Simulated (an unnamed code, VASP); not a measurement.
# Two plane-wave programs on MgZr2O3

INCAR

```
SYSTEM = MgZr2O3
  ALGO = Normal
  EDIFF = 1E-7
  EDIFFG = -0.08
  ENCUT = 600
  GGA = PE
  GGA_COMPAT = .False.
  IBRION = 2
  ISIF = 3
  ISMEAR = 0
  LASPH = .True.
  LCHARG = .False.
  LREAL = .False.
  LWAVE = .False.
  NELM = 120
  NELMIN = 4
  NSW = 36
  PREC = Accurate
  SIGMA = 0.15
```

KPOINTS

```
k-points
0
Gamma
  4 4 2
  0 0 0
```

Contents of POSCAR:

```
MgZr2O3
1.0
    3.1542597000      0.0000000000      0.0000000000
   -1.5771298500      2.7316690300      0.0000000000
    0.0000000000      0.0000000000      8.0517991300
Mg Zr O
1 2 3
Direct
    0.0000000000      0.0000000000      0.5000000000
    0.3333333300      0.6666666700      0.1647000000
    0.6666666700      0.3333333300      0.8353000000
    0.3333333300      0.6666666700      0.6650000200
    0.6666666700      0.3333333300      0.3349999800
    0.0000000000      0.0000000000      0.0000000000
```

Input for the unnamed code:

```yaml
crystal:
  lattice:
    - [3.1542597, 0.0, 0.0]
    - [-1.57712985, 2.73166903, 0.0]
    - [0.0, 0.0, 8.05179913]
  atoms:
    - { symbol: Mg, position: [0.0, 0.0, 0.5] }
    - { symbol: Zr, position: [0.33333333, 0.66666667, 0.1647] }
    - { symbol: Zr, position: [0.66666667, 0.33333333, 0.8353] }
    - { symbol: O, position: [0.33333333, 0.66666667, 0.66500002] }
    - { symbol: O, position: [0.66666667, 0.33333333, 0.33499998] }
    - { symbol: O, position: [0.0, 0.0, 0.0] }
basis:
  ecutwfc: 420
kpoints:
  mp_grid: { grid: [4, 4, 2] }
hamiltonian:
  xc: pbe
scf:
  occupations: { method: gaussian, width: 0.15 }
  lower_state_search: "off"
output:
  forces: true
  stress: true
  eigenvalues: true
relax:
  adjacent_minimum: "off"
  f_tol: 0.08
  max_steps: 16
  cell: { stress_tol: 0.8 }
```

Change from the starting cell: species swapped into the NaFe2O3 type (P-3m1, No. 164).

Alike in both runs: task relaxation of cell and atoms; functional PBE; k mesh 4 × 4 × 2; occupations gaussian, width 0.15 eV; no spin polarisation.

|  | VASP | unnamed code |
| --- | --- | --- |
| version | VASP 6.6.1 | unnamed code |
| potentials or method | VASP PAW PBE potentials, release 64 (Mg, Zr_sv, O) | scalar-relativistic, plane waves, PAW |
| plane-wave cutoff (eV) | 600 | 420 |
| valence electrons in the cell | 44 | 52 |

|  | VASP | unnamed code | unnamed code less VASP |
| --- | --- | --- | --- |
| relaxed volume (Å³/atom) | 11.52 | 11.32 | -0.205 |
| relaxed length of the cell vector where the two differ most in proportion (Å) | 8.028 | 8.581 | +0.5530 |

VASP's potentials hold 44 valence electrons a cell and the unnamed code's 52, so a difference there can come from the potentials and not from the codes.

The k mesh is coarse, so the values compare programs but aren't converged.

How long it took:

|  | unnamed code | VASP |
| --- | --- | --- |
| wall time | 13 s | not given |
| run on | 1 thread | 1 core |
| processor | Intel Xeon at 2.7 GHz | Intel Xeon 8259CL |
| launch command | `dft run input.yaml --threads 1 --pin off --max-ram 2560MiB --backend cpu --events-out ev --progress --plain --runs-dir out` | `mpirun -np 1 vasp_std > vasp.out` |

Each run was timed once on a host shared with other jobs, which can slow it. The unnamed code's time covers its whole relaxation, of 9 steps. The unnamed code was a development build.
